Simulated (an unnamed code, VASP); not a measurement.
# Zr4Al in VASP and in the unnamed code

```
CELL_PARAMETERS angstrom
5.07974 0.00000 0.00000
0.00000 5.07974 0.00000
0.00000 0.00000 5.07974
ATOMIC_POSITIONS crystal
Zr 0.00000 0.50000 0.50000
Zr 0.50000 0.00000 0.50000
Zr 0.50000 0.50000 0.00000
Zr 0.50000 0.50000 0.50000
Al 0.00000 0.00000 0.00000
```

Alike in both runs: functional PBE; k mesh 8 × 8 × 8; occupations gaussian, width 0.1 eV; no spin polarisation.

The unnamed code relaxed the structure, and its values are those at the end. VASP's run is a single point on that final structure, the one shown.

|  | VASP | unnamed code |
| --- | --- | --- |
| version | VASP 6.6.1 | unnamed code |
| potentials or method | VASP PAW PBE potentials, release 64 (Zr_sv, Al) | scalar-relativistic, plane waves, PAW |
| plane-wave cutoff (eV) | 500 | 420 |
| valence electrons in the cell | 51 | 51 |

The unnamed code gave:

```
gap on the k mesh at the Fermi level (eV) : none
pressure (GPa)                            : 0.0
```

Question: Estimate VASP's values.

Answer: gap on the k mesh at the Fermi level (eV): none; pressure (GPa): 0.1.

A gap of «none» marks a metal or a gap that the smearing closes.

Run times:

|  | VASP | unnamed code |
| --- | --- | --- |
| wall time | not given | 34 s |
| run on | 1 core | 1 thread |
| processor | Intel Xeon Platinum 8259CL (Skylake/Cascade Lake) | Arm Neoverse V1 |
| launch command | `mpirun -np 1 vasp_std > vasp.out` | `dft run input.yaml --threads 1 --pin off --max-ram 2048MiB --backend cpu --events-out ev --progress --plain --runs-dir out` |

Each run was timed once on a host shared with other jobs, which can slow it. The unnamed code's time covers its whole relaxation, of 4 steps. The unnamed code was a development build.
